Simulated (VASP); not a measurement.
# MgAl35N36 (a cell with a defect) in VASP: a series of runs, part 2 of 3

VASP 6.6.1. The steps go on from the part before.

## 3. Single point, PBE

Input file INCAR:

```
SYSTEM = MgAl35N36
PREC     = Accurate       ! precision mode
ENCUT    = 520            ! plane-wave cutoff, eV
EDIFF    = 1E-6           ! SCF threshold, eV
ISMEAR   = 0              ! smearing method
SIGMA    = 0.01           ! smearing width, eV
LREAL    = Auto         
LASPH    = .True.         ! aspherical terms in the spheres
NELM     = 60             ! most SCF steps
ALGO     = Normal         ! electronic algorithm
ISIF     = 2              ! what is computed and relaxed
LWAVE    = .False.        ! write WAVECAR
LCHARG   = .False.        ! write CHGCAR
GGA      = PE             ! functional
NELECT   = 288.0        
NBANDS   = 186            ! bands
```

Input file KPOINTS:

```
Automatic mesh
0
Gamma
  1 1 1
  0.25 0.25 0.25
```

Input file POSCAR:

```
MgAl35N36
1.0
    9.3892708692      0.0000000883      0.0000000000
   -4.6946355111      8.1313470516      0.0000000000
    0.0000000000      0.0000000000     10.0348065900
Al N Mg
35 36 1
Direct
    0.2224118859      0.1114036855      0.2499296653
    0.1105358895      0.2234706795      0.4988283116
    0.2224626430      0.1115897800      0.7490099192
    0.1107046950      0.2219291895      0.9998070601
    0.2209035723      0.4438907682      0.2503616760
    0.1104696234      0.5539282774      0.4988709263
    0.2233538573      0.4450910225      0.7509406946
    0.1106612832      0.5557041971      0.9997964206
    0.2223779333      0.7777305452      0.2499898518
    0.1110604223      0.8890337978      0.4993297485
    0.2223744562      0.7776711944      0.7489566577
    0.1110872727      0.8890009408      0.9996091814
    0.5551471245      0.1108955448      0.2506594568
    0.4462207290      0.2235265185      0.4988280773
    0.5554795191      0.1111323878      0.7489670859
    0.4444168827      0.2218681126      0.9997809137
    0.5562965165      0.4438553703      0.2502593767
    0.5550389839      0.4450328312      0.7509153337
    0.4444096387      0.5556776630      0.9984739104
    0.5562924559      0.7792390296      0.2503026828
    0.4461539512      0.8895740260      0.4988285903
    0.5550295920      0.7767988774      0.7509600670
    0.4443559646      0.8894111944      0.9997971842
    0.8891678199      0.1109682561      0.2506458057
    0.7778066199      0.2222833360      0.4986073604
    0.8889961179      0.1111385801      0.7490098264
    0.7777471247      0.2222821570      0.9997196040
    0.8891978580      0.4449504577      0.2506616432
    0.7765229993      0.5538171594      0.4988073882
    0.8889287145      0.4445704096      0.7489852540
    0.7781902759      0.5556564052      0.9997733890
    0.8887050678      0.7776977561      0.2499638365
    0.7766560476      0.8895844483      0.4988202944
    0.8885127888      0.7776262215      0.7489601696
    0.7781903725      0.8894023708      0.9997927149
    0.2220339643      0.1112620750      0.4404231878
    0.1108228656      0.2208160750      0.1891986974
    0.2219058593      0.1111571890      0.9397234130
    0.1112074805      0.2221004892      0.6905863503
    0.2075227026      0.4373858295      0.4360060462
    0.1107905043      0.5562558744      0.1891843255
    0.2200790659      0.4437438342      0.9421796822
    0.1111496432      0.5553589954      0.6905495711
    0.2219002074      0.7781339959      0.4405140582
    0.1113178249      0.8887956519      0.1901745458
    0.2218625784      0.7781905945      0.9396757366
    0.1112488799      0.8887953381      0.6901141793
    0.5550501647      0.1111632661      0.4405737701
    0.4439091207      0.2207366623      0.1891763587
    0.5556556069      0.1115162513      0.9397012475
    0.4446885879      0.2220802423      0.6905305612
    0.5624763812      0.4375842260      0.4359704882
    0.4447024414      0.5554386220      0.1901830645
    0.5563049429      0.4437312031      0.9421709306
    0.4446432008      0.5554640688      0.7036921426
    0.5627555156      0.7926286860      0.4359552022
    0.4438391898      0.8893212463      0.1892158227
    0.5563522276      0.7800127789      0.9421941907
    0.4446484998      0.8888527019      0.6905539158
    0.8889153591      0.1112221460      0.4404608931
    0.7780190053      0.2221044924      0.1903784801
    0.8886238777      0.1115157082      0.9396972011
    0.7779538080      0.2220822154      0.6898567872
    0.8889019687      0.4450162181      0.4405384244
    0.7793836957      0.5562321593      0.1891908285
    0.8885459958      0.4444357606      0.9397027644
    0.7779801812      0.5553609021      0.6905346783
    0.8887722648      0.7780273460      0.4404539320
    0.7793686709      0.8893672399      0.1891810792
    0.8889138629      0.7781377208      0.9396781548
    0.7779548018      0.8888676266      0.6905613169
    0.4444003194      0.5557377691      0.4988665399
```

Potentials or basis: VASP PAW PBE potentials, release 64 (Al, N, Mg).

Command:

```
> cat potpaw_PBE.64/Al/POTCAR potpaw_PBE.64/N/POTCAR potpaw_PBE.64/Mg/POTCAR > POTCAR
> mpirun -np 1 vasp_std > vasp.out
```

Run time: 35 min. Hardware: 1 thread of Intel Xeon Platinum 8259CL at 2.50GHz (Skylake/Cascade Lake), shared host; peak memory 1.1 GiB.

It converged, with:

* Free energy: -525.5990 eV
* Largest force: 0.059 eV/Å

Forces on the atoms (eV/Å):
```
Al   0.026 -0.012  0.014
Al  -0.012  0.005  0.012
Al   0.023 -0.015 -0.013
Al  -0.028  0.013 -0.002
Al   0.034 -0.018 -0.010
Al  -0.024  0.030  0.013
Al   0.023 -0.017  0.001
Al  -0.023  0.010 -0.006
Al   0.016 -0.012  0.012
Al  -0.026  0.012 -0.001
Al   0.033 -0.021 -0.012
Al  -0.031  0.015  0.003
Al   0.023 -0.010  0.001
Al  -0.036  0.011  0.007
Al   0.024 -0.021  0.002
Al  -0.025  0.021 -0.002
Al   0.019 -0.016  0.001
Al   0.034 -0.018  0.003
Al  -0.021  0.011  0.014
Al   0.028 -0.020 -0.005
Al  -0.043  0.007  0.018
Al   0.027 -0.021 -0.001
Al  -0.020  0.014 -0.004
Al   0.037 -0.017 -0.005
Al  -0.028  0.014  0.003
Al   0.025 -0.020 -0.001
Al  -0.023  0.020  0.000
Al   0.022 -0.013 -0.004
Al  -0.028  0.028  0.012
Al   0.025 -0.012  0.003
Al  -0.029  0.012 -0.002
Al   0.023 -0.013  0.011
Al  -0.015  0.009  0.014
Al   0.017 -0.018 -0.009
Al  -0.021  0.018 -0.004
N    0.031 -0.023  0.003
N   -0.045  0.024 -0.003
N    0.043 -0.020 -0.002
N   -0.038  0.023 -0.007
N    0.036 -0.006 -0.004
N   -0.039  0.022  0.000
N    0.038 -0.016 -0.006
N   -0.034  0.025  0.005
N    0.051 -0.026 -0.009
N   -0.035  0.018 -0.010
N    0.048 -0.025  0.002
N   -0.035  0.026  0.004
N    0.033 -0.013 -0.007
N   -0.038  0.026 -0.002
N    0.039 -0.023 -0.003
N   -0.035  0.023  0.003
N    0.050 -0.030  0.005
N   -0.049  0.028  0.002
N    0.043 -0.022 -0.001
N   -0.047  0.030 -0.009
N    0.027 -0.033 -0.004
N   -0.035  0.021 -0.008
N    0.033 -0.022 -0.005
N   -0.036  0.026  0.001
N    0.044 -0.027  0.013
N   -0.043  0.022  0.000
N    0.029 -0.021  0.003
N   -0.037  0.024 -0.005
N    0.029 -0.021 -0.002
N   -0.040  0.017 -0.005
N    0.042 -0.028  0.000
N   -0.037  0.019  0.000
N    0.043 -0.014  0.000
N   -0.042  0.020 -0.003
N    0.037 -0.022  0.002
N   -0.035  0.029 -0.003
Mg  -0.021  0.014 -0.007
```

Levels at points of the mesh, in eV from the Fermi level:
| k point | band 140 | band 141 | band 142 | band 143 | band 144 | band 145 | band 146 | band 147 | band 148 | band 149 |
| --- | --- | --- | --- | --- | --- | --- | --- | --- | --- | --- |
| (0.25, 0.25, 0.25) | -0.50 | -0.48 | -0.34 | -0.10 | -0.07 | 5.09 | 5.12 | 5.17 | 5.41 | 5.46 |

Caveat: the cell carries a net charge on a neutralising background, which shifts energy and pressure; the cell is charged against a uniform background, so pressure and absolute levels hang on convention.

## 4. Single point, PBE

Input file INCAR:

```
SYSTEM = MgAl35N36
PREC = Accurate
ENCUT = 520
EDIFF = 1E-7
ISMEAR = -1
SIGMA = 0.01
LREAL = Auto
LASPH = .TRUE.
NELM = 60
ALGO = Normal
ISIF = 2
LWAVE = .FALSE.
LCHARG = .FALSE.
GGA = PE
NELECT = 286.0
NBANDS = 186
```

KPOINTS is that of step 3.

Input file POSCAR:

```
MgAl35N36
1.0
    9.3892708692      0.0000000883      0.0000000000
   -4.6946355111      8.1313470516      0.0000000000
    0.0000000000      0.0000000000     10.0348065900
Al N Mg
35 36 1
Direct
    0.2217572387      0.1107052630      0.2496207374
    0.1093193718      0.2212619490      0.4996570106
    0.2215872758      0.1107199282      0.7497899202
    0.1099256871      0.2201871161      0.9995458372
    0.2191149251      0.4423381941      0.2493291073
    0.1100910560      0.5554193197      0.4999997872
    0.2192083855      0.4428691689      0.7502640076
    0.1099260020      0.5559764401      0.9992181216
    0.2215884414      0.7775062090      0.2496634243
    0.1106542747      0.8890262967      0.4995169630
    0.2215874847      0.7778587931      0.7496345105
    0.1107200274      0.8887965648      0.9999370337
    0.5558409184      0.1107962189      0.2496397260
    0.4436851405      0.2199251837      0.5005647150
    0.5559126263      0.1113562205      0.7499009009
    0.4430151570      0.2199418066      0.9993345745
    0.5559300332      0.4424896673      0.2483517240
    0.5564796154      0.4427815892      0.7508183912
    0.4438903397      0.5550998766      0.9995298453
    0.5560705892      0.7787265017      0.2488669946
    0.4438693491      0.8897366278      0.4999697778
    0.5568052729      0.7803917872      0.7509186936
    0.4434167565      0.8892495122      0.9994453595
    0.8886611039      0.1111319636      0.2500846132
    0.7779233674      0.2220960672      0.4994747018
    0.8886045354      0.1115639085      0.7497991899
    0.7776061339      0.2220210142      1.0001443304
    0.8882746248      0.4437342144      0.2494867722
    0.7794443434      0.5563146299      0.5002910949
    0.8883488735      0.4438979611      0.7498467706
    0.7787129314      0.5559701384      0.9994767917
    0.8888938705      0.7778304545      0.2497677422
    0.7790481236      0.8911261634      0.4999768256
    0.8888015742      0.7780782957      0.7497104440
    0.7787658033      0.8897783488      0.9995465057
    0.2218848698      0.1112773089      0.4407154713
    0.1105429855      0.2206257396      0.1893342158
    0.2214663646      0.1106385796      0.9400852122
    0.1108399452      0.2218165107      0.6909617733
    0.2063895854      0.4366862432      0.4370045662
    0.1108222334      0.5558634936      0.1896026217
    0.2210916643      0.4440520067      0.9425174015
    0.1109430611      0.5556892805      0.6912026205
    0.2216988969      0.7780767699      0.4409721901
    0.1111614734      0.8885645782      0.1904963032
    0.2217137353      0.7781499449      0.9404176402
    0.1110245281      0.8887380642      0.6903070946
    0.5553879068      0.1112482263      0.4402914085
    0.4437297034      0.2204630112      0.1894991954
    0.5555037283      0.1112606851      0.9404186906
    0.4442467397      0.2216206065      0.6913444098
    0.5639687086      0.4358657092      0.4368622677
    0.4440628475      0.5545538746      0.1922326215
    0.5554390784      0.4439656366      0.9429435637
    0.4449897888      0.5557864698      0.7062078899
    0.5634071151      0.7941876967      0.4373388915
    0.4438909093      0.8886112325      0.1900489514
    0.5554144703      0.7784675526      0.9431818640
    0.4444727647      0.8890625752      0.6912737642
    0.8886857842      0.1115576108      0.4402371107
    0.7777872866      0.2218311909      0.1905275637
    0.8882460671      0.1113545618      0.9401271003
    0.7777728639      0.2222187075      0.6901723089
    0.8888723082      0.4447412565      0.4401033684
    0.7788367281      0.5558759267      0.1899440446
    0.8883448486      0.4442384139      0.9403010907
    0.7781885560      0.5555685432      0.6913003943
    0.8884717710      0.7781461364      0.4408054402
    0.7786256674      0.8887906373      0.1899764981
    0.8886458733      0.7780087072      0.9405413426
    0.7782334666      0.8892493174      0.6913018628
    0.4436938306      0.5551124049      0.4961745365
```

Command:

```
> cat potpaw_PBE.64/Al/POTCAR potpaw_PBE.64/N/POTCAR potpaw_PBE.64/Mg/POTCAR > POTCAR
> mpirun -np 1 vasp_std > vasp.out
```

Wall time 54 min (1 thread of Intel Xeon Platinum 8259CL at 2.50GHz (Skylake/Cascade Lake), shared host); peak memory 1.1 GiB.

The run converged. Its results:

| Item | Value |
| --- | --- |
| Free energy | -537.1455 eV |
| Largest force | 0.136 eV/Å |

Forces in eV/Å, atoms in the order of the input:
```
Al   0.067 -0.030  0.007
Al   0.068 -0.025  0.063
Al   0.038 -0.014 -0.030
Al  -0.050  0.072 -0.058
Al   0.066  0.071 -0.090
Al  -0.087  0.053  0.007
Al   0.059  0.037  0.038
Al   0.005  0.033  0.014
Al   0.060  0.001  0.007
Al  -0.004  0.008  0.004
Al   0.069  0.014  0.012
Al  -0.020 -0.009 -0.001
Al   0.003  0.000  0.018
Al  -0.006  0.102 -0.044
Al   0.029 -0.026  0.005
Al  -0.003  0.074 -0.006
Al   0.061  0.028  0.040
Al   0.056  0.026 -0.008
Al  -0.019  0.021 -0.005
Al   0.016  0.028  0.008
Al  -0.030  0.064  0.037
Al   0.016  0.011 -0.013
Al  -0.037  0.048  0.024
Al  -0.017 -0.034 -0.070
Al  -0.112  0.077  0.013
Al   0.013 -0.017  0.006
Al  -0.044  0.034 -0.004
Al   0.056  0.013  0.030
Al  -0.003 -0.060 -0.010
Al   0.042  0.009 -0.004
Al   0.000  0.035  0.005
Al   0.045 -0.035 -0.016
Al   0.019 -0.085  0.039
Al   0.055 -0.028  0.022
Al   0.016 -0.005  0.006
N   -0.010 -0.024  0.000
N   -0.042  0.010  0.067
N    0.030 -0.028  0.026
N   -0.039  0.001 -0.022
N   -0.039 -0.042  0.004
N   -0.051 -0.017  0.011
N    0.020 -0.049  0.013
N   -0.042 -0.020 -0.016
N    0.037 -0.046 -0.023
N   -0.066  0.021  0.000
N    0.018 -0.043 -0.012
N   -0.059  0.021  0.000
N    0.050 -0.051 -0.011
N   -0.056 -0.006  0.011
N    0.045 -0.045 -0.012
N   -0.044 -0.005  0.010
N   -0.031 -0.034  0.021
N   -0.065  0.011  0.001
N    0.025 -0.055  0.002
N   -0.073 -0.042 -0.007
N    0.033 -0.038 -0.042
N   -0.060  0.000 -0.023
N    0.041 -0.035 -0.023
N   -0.057  0.000  0.000
N    0.042 -0.020 -0.013
N   -0.020  0.007  0.006
N    0.051 -0.025  0.019
N   -0.022  0.004 -0.002
N    0.028 -0.037  0.013
N   -0.071  0.016 -0.034
N    0.018 -0.041  0.000
N   -0.050  0.018  0.005
N    0.022  0.022  0.011
N   -0.050  0.036 -0.001
N    0.026 -0.017 -0.016
N   -0.052  0.029 -0.024
Mg   0.085  0.032  0.014
```

Levels at points of the mesh, in eV from the Fermi level:
| k point | band 141 | band 142 | band 143 | band 144 | band 145 | band 146 |
| --- | --- | --- | --- | --- | --- | --- |
| (0.25, 0.25, 0.25) | -0.18 | -0.11 | -0.02 | 0.03 | 5.46 | 5.46 |

Caveat: the cell carries a net charge on a neutralising background, which shifts energy and pressure; the cell is charged against a uniform background, so pressure and absolute levels hang on convention.

## 5. Single point, PBE

Input file INCAR:

```
SYSTEM = MgAl35N36
  ALGO = Normal
  EDIFF = 1E-6
  ENCUT = 520
  GGA = PE
  ISIF = 2
  ISMEAR = -1
  LASPH = .True.
  LCHARG = .True.
  LELF = .True.
  LREAL = Auto
  LVHAR = .True.
  LWAVE = .False.
  NBANDS = 186
  NELECT = 288.0
  NELM = 100
  PREC = Accurate
  SIGMA = 0.01
```

KPOINTS is that of step 4.

Input file POSCAR:

```
MgAl35N36
1.0
    9.3892708692      0.0000000866      0.0000000000
   -4.6946355096      8.1313470524      0.0000000000
    0.0000000000      0.0000000000     10.0348065929
Al N Mg
35 36 1
Direct
    0.2224118859      0.1114036855      0.2499296653
    0.1105358895      0.2234706795      0.4988283116
    0.2224626430      0.1115897800      0.7490099192
    0.1107046950      0.2219291895      0.9998070601
    0.2209035723      0.4438907682      0.2503616760
    0.1104696234      0.5539282774      0.4988709263
    0.2233538573      0.4450910225      0.7509406946
    0.1106612832      0.5557041971      0.9997964206
    0.2223779333      0.7777305452      0.2499898518
    0.1110604223      0.8890337978      0.4993297485
    0.2223744562      0.7776711944      0.7489566577
    0.1110872727      0.8890009408      0.9996091814
    0.5551471245      0.1108955448      0.2506594568
    0.4462207290      0.2235265185      0.4988280773
    0.5554795191      0.1111323878      0.7489670859
    0.4444168827      0.2218681126      0.9997809137
    0.5562965165      0.4438553703      0.2502593767
    0.5550389839      0.4450328312      0.7509153337
    0.4444096387      0.5556776630      0.9984739104
    0.5562924559      0.7792390296      0.2503026828
    0.4461539512      0.8895740260      0.4988285903
    0.5550295920      0.7767988774      0.7509600670
    0.4443559646      0.8894111944      0.9997971842
    0.8891678199      0.1109682561      0.2506458057
    0.7778066199      0.2222833360      0.4986073604
    0.8889961179      0.1111385801      0.7490098264
    0.7777471247      0.2222821570      0.9997196040
    0.8891978580      0.4449504577      0.2506616432
    0.7765229993      0.5538171594      0.4988073882
    0.8889287145      0.4445704096      0.7489852540
    0.7781902759      0.5556564052      0.9997733890
    0.8887050678      0.7776977561      0.2499638365
    0.7766560476      0.8895844483      0.4988202944
    0.8885127888      0.7776262215      0.7489601696
    0.7781903725      0.8894023708      0.9997927149
    0.2220339643      0.1112620750      0.4404231878
    0.1108228656      0.2208160750      0.1891986974
    0.2219058593      0.1111571890      0.9397234130
    0.1112074805      0.2221004892      0.6905863503
    0.2075227026      0.4373858295      0.4360060462
    0.1107905043      0.5562558744      0.1891843255
    0.2200790659      0.4437438342      0.9421796822
    0.1111496432      0.5553589954      0.6905495711
    0.2219002074      0.7781339959      0.4405140582
    0.1113178249      0.8887956519      0.1901745458
    0.2218625784      0.7781905945      0.9396757366
    0.1112488799      0.8887953381      0.6901141793
    0.5550501647      0.1111632661      0.4405737701
    0.4439091207      0.2207366623      0.1891763587
    0.5556556069      0.1115162513      0.9397012475
    0.4446885879      0.2220802423      0.6905305612
    0.5624763812      0.4375842260      0.4359704882
    0.4447024414      0.5554386220      0.1901830645
    0.5563049429      0.4437312031      0.9421709306
    0.4446432008      0.5554640688      0.7036921426
    0.5627555156      0.7926286860      0.4359552022
    0.4438391898      0.8893212463      0.1892158227
    0.5563522276      0.7800127789      0.9421941907
    0.4446484998      0.8888527019      0.6905539158
    0.8889153591      0.1112221460      0.4404608931
    0.7780190053      0.2221044924      0.1903784801
    0.8886238777      0.1115157082      0.9396972011
    0.7779538080      0.2220822154      0.6898567872
    0.8889019687      0.4450162181      0.4405384244
    0.7793836957      0.5562321593      0.1891908285
    0.8885459958      0.4444357606      0.9397027644
    0.7779801812      0.5553609021      0.6905346783
    0.8887722648      0.7780273460      0.4404539320
    0.7793686709      0.8893672399      0.1891810792
    0.8889138629      0.7781377208      0.9396781548
    0.7779548018      0.8888676266      0.6905613169
    0.4444003194      0.5557377691      0.4988665399
```

Command:

```
> cat potpaw_PBE.64/Al/POTCAR potpaw_PBE.64/N/POTCAR potpaw_PBE.64/Mg/POTCAR > POTCAR
> mpirun -np 1 vasp_std > vasp.out
```

Wall time 34 min (1 thread of Intel Xeon Platinum 8259CL at 2.50GHz (Skylake/Cascade Lake), shared host); peak memory 1.1 GiB.

The run converged. Its results:

```yaml
Free_energy: -525.5990 eV
Largest_force: 0.059 eV/Å
```

Forces in eV/Å, atoms in the order of the input:
```
Al   0.026 -0.012  0.014
Al  -0.012  0.005  0.012
Al   0.023 -0.015 -0.013
Al  -0.028  0.013 -0.002
Al   0.034 -0.018 -0.010
Al  -0.024  0.030  0.013
Al   0.023 -0.017  0.001
Al  -0.023  0.010 -0.006
Al   0.016 -0.012  0.012
Al  -0.026  0.012 -0.001
Al   0.033 -0.021 -0.012
Al  -0.031  0.015  0.003
Al   0.023 -0.010  0.001
Al  -0.036  0.011  0.007
Al   0.024 -0.021  0.002
Al  -0.025  0.021 -0.002
Al   0.019 -0.016  0.001
Al   0.034 -0.018  0.003
Al  -0.021  0.011  0.014
Al   0.028 -0.020 -0.005
Al  -0.043  0.007  0.018
Al   0.027 -0.021 -0.001
Al  -0.020  0.014 -0.004
Al   0.037 -0.017 -0.005
Al  -0.028  0.014  0.003
Al   0.025 -0.020 -0.001
Al  -0.023  0.020  0.000
Al   0.022 -0.013 -0.004
Al  -0.028  0.028  0.012
Al   0.025 -0.012  0.003
Al  -0.029  0.012 -0.002
Al   0.023 -0.013  0.011
Al  -0.015  0.009  0.014
Al   0.017 -0.018 -0.009
Al  -0.021  0.018 -0.004
N    0.031 -0.023  0.003
N   -0.045  0.024 -0.003
N    0.043 -0.020 -0.002
N   -0.038  0.023 -0.007
N    0.036 -0.006 -0.004
N   -0.039  0.022  0.000
N    0.038 -0.016 -0.006
N   -0.034  0.025  0.005
N    0.051 -0.026 -0.009
N   -0.035  0.018 -0.010
N    0.048 -0.025  0.002
N   -0.035  0.026  0.004
N    0.033 -0.013 -0.007
N   -0.038  0.026 -0.002
N    0.039 -0.023 -0.003
N   -0.035  0.023  0.003
N    0.050 -0.030  0.005
N   -0.049  0.028  0.002
N    0.043 -0.022 -0.001
N   -0.047  0.030 -0.009
N    0.027 -0.033 -0.004
N   -0.035  0.021 -0.008
N    0.033 -0.022 -0.005
N   -0.036  0.026  0.001
N    0.044 -0.027  0.013
N   -0.043  0.022  0.000
N    0.029 -0.021  0.003
N   -0.037  0.024 -0.005
N    0.029 -0.021 -0.002
N   -0.040  0.017 -0.005
N    0.042 -0.028  0.000
N   -0.037  0.019  0.000
N    0.043 -0.014  0.000
N   -0.042  0.020 -0.003
N    0.037 -0.022  0.002
N   -0.035  0.029 -0.003
Mg  -0.021  0.014 -0.007
```

Levels at points of the mesh, in eV from the Fermi level:
```tsv
k point	band 140	band 141	band 142	band 143	band 144	band 145	band 146	band 147	band 148	band 149
(0.25, 0.25, 0.25)	-0.74	-0.72	-0.59	-0.34	-0.31	4.85	4.88	4.93	5.17	5.21
```

Caveat: the cell carries a net charge on a neutralising background, which shifts energy and pressure; the cell is charged against a uniform background, so pressure and absolute levels hang on convention.

[end of part 2 of 3]
